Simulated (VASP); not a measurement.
A run of VASP 6.6.1 is set up as follows.

Contents of INCAR:

```
SYSTEM = Na
ALGO = Normal
EDIFF = 1E-6
ENCUT = 520
GGA = PE
ISIF = 2
ISMEAR = 0
LASPH = .TRUE.
LCHARG = .FALSE.
LREAL = .FALSE.
LWAVE = .FALSE.
NBANDS = 14
NELM = 80
PREC = Accurate
SIGMA = 0.1
```

KPOINTS

```
k-points
0
G
  15 15 6
  0 0 0
```

Contents of POSCAR:

```
Na
1.0
    3.7032303122      0.0000000000      0.0000000000
   -1.8516151561      3.2070915264      0.0000000000
    0.0000000000      0.0000000000      6.6025497618
Na
2
Direct
    0.3333333333      0.6666666667      0.2500000000
    0.6666666667      0.3333333333      0.7500000000
```

Potentials or basis: VASP PAW PBE potentials, release 64 (Na_pv).

Run with:

```sh
$ cat potpaw_PBE.64/Na_pv/POTCAR > POTCAR
$ mpirun -np 1 vasp_std > vasp.out
```

Problem. Predict the band gap on the k mesh.

Solution. Zero (bands 7 and 8 overlap by 4.46 eV).

Problem. What does it give for the pressure?

Solution. -0.3 GPa.

Stress tensor (GPa, compression positive):
```
-0.01  0.00  0.00
 0.00 -0.01  0.00
 0.00  0.00 -1.02
```

Caveat: the cell differs from its parent crystal (Li replaced by Na, lengths x 1.178, strained).

The PBE single point behind this (2 atoms in its input) needed 52 s on one MPI rank of Intel Xeon Platinum 8375C (Ice Lake). The host was shared, so the time is rough.
